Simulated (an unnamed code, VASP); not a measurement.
Two plane-wave programs on OsIF

File INCAR:

```
ALGO     = Normal         # electronic algorithm
DIPOL    = 0.5 0.5 0.305
EDIFF    = 1E-6           # SCF threshold, eV
ENCUT    = 520            # plane-wave cutoff, eV
GGA      = PE             # functional
IDIPOL   = 3            
ISIF     = 2              # what is computed and relaxed
ISMEAR   = -1             # smearing method
LASPH    = T              # aspherical terms in the spheres
LCHARG   = F              # write CHGCAR
LDIPOL   = T            
LREAL    = F              # projectors in reciprocal space
LWAVE    = F              # write WAVECAR
NBANDS   = 18             # bands
NELM     = 80             # most SCF steps
PREC     = Accurate       # precision mode
SIGMA    = 0.02           # smearing width, eV
```

Contents of KPOINTS:

```
k-points
0
Gamma
  12 12 1
```

File POSCAR:

```
OsIF
1.0
    3.7703224017      0.0000000000      0.0000000000
   -1.8851612008      3.2651949803      0.0000000000
    0.0000000000      0.0000000000     29.5274035552
Os F I
1 1 1
Direct
    0.0000000000      0.0000000000      0.3078526455
    0.3333333333      0.6666666667      0.3413672346
    0.6666666667      0.3333333333      0.2651849354
```

Input for the unnamed code:

```yaml
crystal:
  lattice:
    - [3.7703224017, 0.0, 0.0]
    - [-1.8851612008, 3.2651949803, 0.0]
    - [0.0, 0.0, 29.5274035552]
  atoms:
    - { symbol: Os, position: [0.0, 0.0, 0.3078526455] }
    - { symbol: F, position: [0.3333333333, 0.6666666667, 0.3413672346] }
    - { symbol: I, position: [0.6666666667, 0.3333333333, 0.2651849354] }
  periodic: [true, true, false]
kpoints:
  mp_grid: { grid: [12, 12, 1] }
  band_path:
    path:
      - [0, 0, 0]
      - [0.5, 0, 0]
      - [0.3333333333333, 0.3333333333333, 0]
      - [0, 0, 0]
    npoints: 10
hamiltonian:
  xc: pbe
scf:
  occupations: { method: fermi_dirac, width: 0.02 }
  n_extra_bands: 4
output:
  forces: true
  stress: true
  eigenvalues: true
```

Alike in both runs: task single point; functional PBE; k mesh 12 × 12 × 1; occupations fermi-dirac, width 0.02 eV; no spin polarisation.

|  | VASP | unnamed code |
| --- | --- | --- |
| version | VASP 6.6.1 | unnamed code |
| potentials or method | VASP PAW PBE potentials, release 64 (Os, F, I) | plane waves, PAW |
| plane-wave cutoff (eV) | 520 | 420 |
| valence electrons in the cell | 22 | 40 |

The unnamed code gave:

- gap on the k mesh at the Fermi level (eV): 1.38
- rms of the force components (eV/Å): 0.091

Problem. What did VASP give for the same quantities?

Solution. gap on the k mesh at the Fermi level (eV): 1.37; rms of the force components (eV/Å): 0.096.

Atom by atom the forces differ by 0.007 eV/Å (rms over components). VASP's potentials hold 22 valence electrons a cell and the unnamed code's 40, so a difference there can come from the potentials and not from the codes.

Spin-orbit coupling is off throughout.

Cost of the runs:

|  | unnamed code | VASP |
| --- | --- | --- |
| wall time | 15 s | not given |
| run on | 4 threads | 1 core |
| processor | Arm Neoverse N1 | Intel Xeon 6975P-C (Granite Rapids) |
| launch command | `dft run input.yaml --threads 4 --pin off --max-ram 5529MiB --backend cpu --events-out ev --progress --plain --runs-dir out` | `mpirun -np 1 vasp_std > vasp.out` |

Each run was timed once on a host shared with other jobs, which can slow it. A run may also have computed things that aren't shown. The unnamed code was a development build.
